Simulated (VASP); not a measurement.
A run of VASP 6.6.1:

The input INCAR:

```
ALGO = Normal
DIPOL = 0.5 0.5 0.500
EDIFF = 1E-6
ENCUT = 520
GGA_COMPAT = F
IDIPOL = 3
ISIF = 2
ISMEAR = 0
LASPH = T
LCHARG = F
LDIPOL = T
LREAL = F
LWAVE = F
NBANDS = 16
NELM = 120
NELMDL = -8
PREC = Accurate
SIGMA = 0.02
```

File KPOINTS:

```
k-points
0
Gamma
  12 12 1
```

File POSCAR:

```
GaN
1.0
    3.0390000000      0.0000000000      0.0000000000
   -1.5195000000      2.6318512021      0.0000000000
    0.0000000000      0.0000000000     28.0000000000
Ga N
1 1
Direct
    0.3333333333      0.6666666667      0.5076607143
    0.6666666667      0.3333333333      0.4923392857
```

Potentials or basis: VASP PAW LDA potentials, release 64 (Ga_d, N).

Launch:

```bash
$ cat potpaw_LDA.64/Ga_d/POTCAR potpaw_LDA.64/N/POTCAR > POTCAR
$ mpirun -np 1 vasp_std > vasp.out
```

Hardware: 1 thread of Intel(R) Xeon(R) Processor (Emerald Rapids), on a shared host.

Task: How long does it take, and how much memory?

Result: Wall time 2.5 min on 1 thread of Intel(R) Xeon(R) Processor (Emerald Rapids), with other jobs on the host, peak memory 0.29 GiB. Counts: scf iterations 33, k points 19.
